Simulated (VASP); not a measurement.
## TePt2: single point with PBE

The system is TePt2.

```xyz
3
Lattice="2.8689 0.0000 0.0000 0.0000 2.8689 0.0000 0.0000 0.0000 7.8057" Properties=species:S:1:pos:R:3 pbc="T T T"
Te    0.0000    0.0000    0.0000
Pt    0.0000    0.0000    2.6210
Pt    0.0000    0.0000    5.1847
```

The cell was generated, and may not be a known phase.

```
Program             : VASP 6.6.1
Task                : single point
Functional          : PBE
Potentials or basis : VASP PAW PBE potentials, release 64 (Te, Pt)
Cutoff              : 500 eV
k mesh              : 6 × 6 × 3
Occupations         : gaussian, width 0.2 eV
Spin                : no spin polarisation
```

The pressure is 0.0 GPa. The largest force is 0.009 eV/Å and the band gap on the k mesh is zero (bands 13 and 14 overlap by 2.32 eV).

Forces in eV/Å, atoms in the order of the input:
```
Te   0.000  0.000  0.000
Pt   0.000  0.000  0.009
Pt   0.000  0.000 -0.009
```

Stress tensor (GPa, compression positive):
```
-0.10  0.00  0.00
 0.00 -0.10  0.00
 0.00  0.00  0.27
```

Levels at points of the mesh, in eV from the Fermi level:
```
           k point  band 11  band 12  band 13  band 14  band 15  band 16
(0.00, 0.00, 0.00)    -0.36     0.06     0.22     2.91     3.28     3.28
(0.50, 0.00, 0.00)    -1.02    -0.18     1.34     1.90     2.76     3.03
(0.50, 0.50, 0.00)    -1.95     1.11     1.23     2.20     3.25     5.06
```

It took 53 s on 1 thread of Intel(R) Xeon(R) Processor (Emerald Rapids), with other jobs on the host, peak memory 0.18 GiB.

Caveat: the k points lie up to 0.37 Å⁻¹ apart, too coarse for converged energies and pressures of a metal; spin-orbit coupling is left out, which moves the levels of the heavy elements.
